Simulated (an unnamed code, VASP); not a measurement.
## Al5Co3Ni2 in VASP and in the unnamed code

```
CELL_PARAMETERS angstrom
2.95934 0.00000 0.00000
0.00000 2.95934 0.00000
0.00000 0.00000 14.79672
ATOMIC_POSITIONS crystal
Al 0.50000 0.50000 0.00000
Al 0.50000 0.50000 0.20000
Al 0.50000 0.50000 0.40000
Al 0.50000 0.50000 0.60000
Al 0.50000 0.50000 0.80000
Co 0.00000 0.00000 0.30000
Co 0.00000 0.00000 0.50000
Co 0.00000 0.00000 0.70000
Ni 0.00000 0.00000 0.90000
Ni 0.00000 0.00000 0.10000
```

Alike in both runs: task single point; functional PBE; k mesh 6 × 6 × 2; occupations gaussian, width 0.1 eV; collinear spin.

```csv
,VASP,unnamed code
version,VASP 6.6.1,unnamed code
potentials or method,"VASP PAW PBE potentials, release 64 (Al, Co, Ni)","scalar-relativistic, plane waves, PAW"
plane-wave cutoff (eV),540,420
valence electrons in the cell,62,102
```

|  | VASP | unnamed code | unnamed code less VASP |
| --- | --- | --- | --- |
| gap on the k mesh at the Fermi level (eV) | none | none | - |
| pressure (GPa) | -12.6 | -12.6 | -0.02 |
| traceless stress, the component that is largest in VASP (GPa) | 0.47 | 0.43 | -0.032 |
| rms of the force components (eV/Å) | 0.100 | 0.099 | -0.0007 |
| net moment per atom (μB) | 0.04 | 0.04 | +0.001 |
| size of the moment on the site where the two differ most (μB) | 0.40 | 0.41 | +0.009 |

Site moments also hang on the region over which each program counts them. Atom by atom the forces differ by 0.002 eV/Å (rms over components). A gap of «none» marks a metal or a gap that the smearing closes. VASP's potentials hold 62 valence electrons a cell and the unnamed code's 102, so a difference there can come from the potentials and not from the codes. The unnamed code's warnings: seeded moment not kept.

Run times:

- unnamed code: 50 s of wall time on 4 threads of an Intel Xeon Platinum 8375C (Ice Lake), started by `dft run input.yaml --threads 4 --pin off --max-ram 8192MiB --backend cpu --events-out ev --progress --plain --runs-dir out`.

Each run was timed once on a shared host, so it is rough. A run may also have computed things that aren't shown. The unnamed code was a development build.
